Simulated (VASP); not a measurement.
Set up this calculation in VASP 6.6.1, as the native input.

* Task: single point
* Functional: PBE
* Potentials or basis: VASP PAW PBE potentials, release 64 (Ti_sv, Co)
* Cutoff: 520 eV
* k mesh: 1 × 1 × 1, shifted
* Occupations: fermi-dirac, width 0.2396 eV
* Spin: no spin polarisation
* Dipole correction: no
* Further INCAR settings: LREAL = Auto; ALGO = Normal; EDIFF = 1e-07; NBANDS = 98; ISYM = 0

The structure of TiCo lies in POSCAR:

```
TiCo
1.0
    6.2119360000     -0.0237870000      0.0571590000
   -0.0237870000      6.3309150000     -0.1234120000
    0.0571590000     -0.1234120000      6.2827850000
Ti Co
8 8
Direct
   -0.0505037382      0.3370517885      0.8521744702
    0.2526360525      0.5357283626      0.2960755277
    0.1675155940     -0.0570926387      0.1873858583
    0.1462465169      0.2193995772      0.4964372067
    0.4664244839      0.4241760217      0.8230520468
    0.6650572808      0.8615653613      0.2759808740
    0.6540123271      0.7918300024      0.8841396982
    0.7745908021      0.0602420277      0.5693851936
    0.3693400438      0.8414408968      0.5450872179
    0.8388030180      0.6299406969      0.0775159582
    0.9509165126      0.6656817188      0.4227864992
    0.5661233862      0.1859749928      0.2636250483
    0.3605304683      0.1055283467      0.8569430441
    0.8686778881      0.2442142826      0.2115971203
    0.1652764395      0.7168050652      0.9362826057
    0.6881738358      0.4444357924      0.5120623070
```

The input as run:

INCAR

```
SYSTEM = TiCo
ALGO = Normal
EDIFF = 1E-7
ENCUT = 520
GGA = PE
ISIF = 2
ISMEAR = -1
ISYM = 0
LASPH = .TRUE.
LCHARG = .FALSE.
LREAL = Auto
LWAVE = .FALSE.
NBANDS = 98
NELM = 60
PREC = Accurate
SIGMA = 0.2396
```

KPOINTS

```
Automatic mesh
0
Gamma
  1 1 1
  0.25 0.25 0.25
```

Potentials or basis: VASP PAW PBE potentials, release 64 (Ti_sv, Co).

The run is started by

```sh
$ cat potpaw_PBE.64/Ti_sv/POTCAR potpaw_PBE.64/Co/POTCAR > POTCAR
$ mpirun -np 1 vasp_std > vasp.out
```

It gave:

- Pressure: 1.3 GPa
- Largest force: 5.582 eV/Å

Caveat: the k points lie up to 1.01 Å⁻¹ apart, too coarse for converged energies, forces and pressures; atoms lie so close that the PAW spheres overlap strongly, which falsifies energies and pressures; the atoms stand as in a frame of molecular dynamics; the run has no spin polarisation.

Wall time 5.2 min on 1 thread of Intel Xeon 8259CL, with other jobs on the host, peak memory 0.34 GiB.
